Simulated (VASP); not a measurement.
# Hf: single point with LDA

Hf:

```
Hf
1.0
     2.28748    0.00000    0.00000
    -1.14374    1.98102    0.00000
     0.00000    0.00000    3.95274
Hf
2
Direct
  0.33333 0.66667 0.25000
  0.66667 0.33333 0.75000
```

* Program: VASP 6.6.1
* Task: single point
* Functional: LDA
* Potentials or basis: VASP PAW LDA potentials, release 64 (Hf_pv)
* Cutoff: 500 eV
* k mesh: 16 × 16 × 9
* Occupations: fermi-dirac, width 0.1 eV
* Spin: no spin polarisation
* Dipole correction: no
* Further INCAR settings: ALGO = Normal; EDIFF = 1e-06; NBANDS = 17

```json
{"Pressure": "458.3 GPa", "Band gap on the k mesh": "zero (bands 10 and 11 overlap by 1.81 eV)"}
```

Stress tensor (GPa, compression positive):
```
458.45   0.00   0.00
  0.00 458.45   0.00
  0.00   0.00 457.85
```

Levels at points of the mesh, in eV from the Fermi level:
```csv
k point,band 8,band 9,band 10,band 11,band 12,band 13
"(0.00, 0.00, 0.00)",-6.65,-1.11,0.63,0.63,2.53,2.53
"(0.50, 0.00, 0.00)",-7.17,-5.59,0.39,1.78,3.63,5.59
```

It took 33 s on 1 thread of Intel Xeon 8481C (shared host), peak memory 0.15 GiB.

Caveat: the cell stands under pressure; spin-orbit coupling is left out, which moves the levels of the heavy elements.
